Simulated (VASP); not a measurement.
Runs of VASP 6.6.1 on AlAu3. The structure is that of space group Im-3m (No. 229), or close to it. The cells are those of the table. 

```tsv
task	cell	k mesh	cutoff (eV)	gap on the mesh (eV)	pressure (GPa)
single point	a = 4.679 Å, angles 109.5°, 4 atoms	12 × 12 × 12	520	none	-0.2
single point	a = 4.577 Å, angles 109.5°, 4 atoms	6 × 6 × 6	520	none	(a)
relaxation of cell and atoms	relaxed from a = 4.577 Å, angles 109.5°, 4 atoms	6 × 6 × 6	600	none	0.0
single point	a = 4.676 Å, angles 109.5°, 4 atoms	6 × 6 × 6	520	none	-0.1
```

Alike in all rows: level PBE; potentials or basis VASP PAW PBE potentials, release 64 (Al, Au); no spin polarisation; smearing gaussian 0.1 eV.

Fill in the values left out.

(a) 7.3.

Caveats: spin-orbit coupling is left out, which moves the levels of the heavy elements.

A k mesh can miss the band edges, and the runs leave out spin-orbit coupling on Au.

A gap of «none» marks levels without a gap at the run's occupations.

Wall time of the runs with 4 atoms in the input: PBE single point (3 runs), 18 to 96 s each; PBE cell relaxation, 57 s. They ran on one MPI rank of AMD EPYC 9R45 (Zen 5). Launch command: `mpirun -np 1 vasp_std > vasp.out`. Each time covers all that its run computed. The hosts were shared, so the times are rough.
